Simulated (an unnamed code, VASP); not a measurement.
Two plane-wave programs on TeMoS

Contents of INCAR:

```
SYSTEM = TeMoS
ALGO = Normal ; DIPOL = 0.5 0.5 0.295
EDIFF = 1E-6 ; ENCUT = 400
GGA = CA ; GGA_COMPAT = .FALSE.
IDIPOL = 3 ; ISIF = 2
ISMEAR = 0 ; LASPH = .TRUE.
LCHARG = .TRUE. ; LDIPOL = .TRUE.
LELF = .TRUE. ; LREAL = .FALSE.
LVACPOTAV = .TRUE. ; LVHAR = .TRUE.
LWAVE = .FALSE. ; NBANDS = 20
NELM = 120 ; NELMDL = -8
PREC = Accurate ; SIGMA = 0.01
```

File KPOINTS:

```
k-points
0
G
  6 6 1
  0 0 0
```

Contents of POSCAR:

```
TeMoS
1.0
    3.3412161630      0.0000000000      0.0000000000
   -1.6706080815      2.8935780767      0.0000000000
    0.0000000000      0.0000000000     30.5502953008
Mo S Te
1 1 1
Direct
    0.0000000000      0.0000000000      0.3005047140
    0.3333333333      0.6666666667      0.3476552986
    0.6666666667      0.3333333333      0.2356284987
```

Input for the unnamed code:

```yaml
crystal:
  lattice:
    - [3.341216163, 0.0, 0.0]
    - [-1.6706080815, 2.8935780767, 0.0]
    - [0.0, 0.0, 30.5502953008]
  atoms:
    - { symbol: Mo, position: [0.0, 0.0, 0.300504714] }
    - { symbol: S, position: [0.3333333333, 0.6666666667, 0.3476552986] }
    - { symbol: Te, position: [0.6666666667, 0.3333333333, 0.2356284987] }
  periodic: [true, true, false]
kpoints:
  mp_grid: { grid: [6, 6, 1] }
hamiltonian:
  xc: lda
scf:
  occupations: { method: fixed }
  n_extra_bands: 4
output:
  forces: true
  stress: true
  eigenvalues: true
```

Alike in both runs: task single point; functional LDA; k mesh 6 × 6 × 1; no spin polarisation.

|  | VASP | unnamed code |
| --- | --- | --- |
| version | VASP 6.6.1 | unnamed code |
| potentials or method | VASP PAW LDA potentials, release 64 (Mo_sv, S, Te) | plane waves |
| plane-wave cutoff (eV) | 400 | 420 |
| occupations | gaussian, width 0.01 eV | fixed |
| valence electrons in the cell | 26 | 36 |

The unnamed code gave:

| Quantity | Value |
| --- | --- |
| gap on the k mesh at the Fermi level (eV) | 0.35 |
| rms of the force components (eV/Å) | 0.164 |

Q: Estimate VASP's values.

A: gap on the k mesh at the Fermi level (eV): 0.36; rms of the force components (eV/Å): 0.150.

LDA's correlation is that of Perdew and Zunger in VASP and of Perdew and Wang (1992) in the unnamed code. Atom by atom the forces differ by 0.018 eV/Å (rms over components). VASP's potentials hold 26 valence electrons a cell and the unnamed code's 36, so a difference there can come from the potentials and not from the codes.

Spin-orbit coupling is off throughout.

Run times:

|  | unnamed code | VASP |
| --- | --- | --- |
| wall time | 3.4 s | not given |
| run on | 4 threads | 1 core |
| processor | Arm Neoverse N1 | Intel Xeon 8481C |
| launch command | `dft run input.yaml --threads 4 --pin off --max-ram 4608MiB --backend cpu --events-out ev --progress --plain --runs-dir out` | `mpirun -np 1 vasp_std > vasp.out` |

Each run was timed once on a shared host, so it is rough. A time includes anything else that the run computed. The unnamed code was a development build. These times show the scale of the cost.
